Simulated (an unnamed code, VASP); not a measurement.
# BeS5: VASP beside the unnamed code

Contents of INCAR:

```
PREC     = Accurate       # precision mode
ENCUT    = 600            # plane-wave cutoff, eV
EDIFF    = 1E-6           # SCF threshold, eV
ISMEAR   = 0              # smearing method
SIGMA    = 0.1            # smearing width, eV
LREAL    = F              # projectors in reciprocal space
LASPH    = T              # aspherical terms in the spheres
NELM     = 80             # most SCF steps
ALGO     = Normal         # electronic algorithm
ISIF     = 3              # what is computed and relaxed
LWAVE    = F              # write WAVECAR
LCHARG   = F              # write CHGCAR
GGA      = PE             # functional
IBRION   = 2              # ionic algorithm
NSW      = 90             # ionic steps
EDIFFG   = -0.04          # ionic threshold
```

Contents of KPOINTS:

```
Automatic mesh
0
Gamma
  4 4 4
```

The input POSCAR:

```
BeS5
1.0
    5.3532323200      0.0000000000      0.0000000000
    0.0000000000      5.3532323200      0.0000000000
    0.0000000000      0.0000000000      4.3267026800
Be S
1 5
Direct
    0.5000000000      0.5000000000      0.0000000000
    0.5000000000      0.5000000000      0.5000000000
    0.2386429600      0.2386429600      0.0000000000
    0.7613570400      0.7613570400      0.0000000000
    0.7613570400      0.2386429600      0.0000000000
    0.2386429600      0.7613570400      0.0000000000
```

Input for the unnamed code:

```yaml
crystal:
  lattice:
    - [5.35323232, 0.0, 0.0]
    - [0.0, 5.35323232, 0.0]
    - [0.0, 0.0, 4.32670268]
  atoms:
    - { symbol: Be, position: [0.5, 0.5, 0.0] }
    - { symbol: S, position: [0.5, 0.5, 0.5] }
    - { symbol: S, position: [0.23864296, 0.23864296, 0.0] }
    - { symbol: S, position: [0.76135704, 0.76135704, 0.0] }
    - { symbol: S, position: [0.76135704, 0.23864296, 0.0] }
    - { symbol: S, position: [0.23864296, 0.76135704, 0.0] }
basis:
  ecutwfc: 420
kpoints:
  mp_grid: { grid: [4, 4, 4] }
hamiltonian:
  xc: pbe
scf:
  occupations: { method: gaussian, width: 0.1 }
  lower_state_search: "off"
output:
  forces: true
  stress: true
  eigenvalues: true
relax:
  adjacent_minimum: "off"
  f_tol: 0.04
  max_steps: 70
  cell: { stress_tol: 0.4 }
```

Alike in both runs: task relaxation of cell and atoms; functional PBE; k mesh 4 × 4 × 4; occupations gaussian, width 0.1 eV; no spin polarisation.

|  | VASP | unnamed code |
| --- | --- | --- |
| version | VASP 6.6.1 | unnamed code |
| potentials or method | VASP PAW PBE potentials, release 64 (Be, S) | scalar-relativistic, plane waves, PAW |
| plane-wave cutoff (eV) | 600 | 420 |
| valence electrons in the cell | 32 | 32 |

The unnamed code gave:

```
gap on the k mesh at the Fermi level, each at its own relaxed structure (eV)  : none
relaxed volume (Å³/atom)                                                      : 34.20
relaxed length of the cell vector where the two differ most in proportion (Å) : 7.449
```

Task: Which values does VASP return?

Result: gap on the k mesh at the Fermi level, each at its own relaxed structure (eV): none; relaxed volume (Å³/atom): 31.15; relaxed length of the cell vector where the two differ most in proportion (Å): 7.099.

A gap of «none» marks a metal or a gap that the smearing closes. One of these differences is far larger than is usual between the two programs; its cause wasn't traced.

The k mesh is coarse, so the values compare programs but aren't converged. Noted on VASP's run: the volume moved by over 15 %.

Time and hardware:

|  | VASP | unnamed code |
| --- | --- | --- |
| wall time | not given | 74 s |
| run on | 1 core | 1 thread |
| processor | Intel Xeon 6975P-C (Granite Rapids) | Intel Xeon Platinum 8259CL (Skylake/Cascade Lake) |
| launch command | `mpirun -np 1 vasp_std > vasp.out` | `dft run input.yaml --threads 1 --pin off --max-ram 2560MiB --backend cpu --events-out ev --progress --plain --runs-dir out` |

Each run was timed once on a shared host, so it is rough. The unnamed code's time covers its whole relaxation, of 18 steps. The unnamed code was a development build.
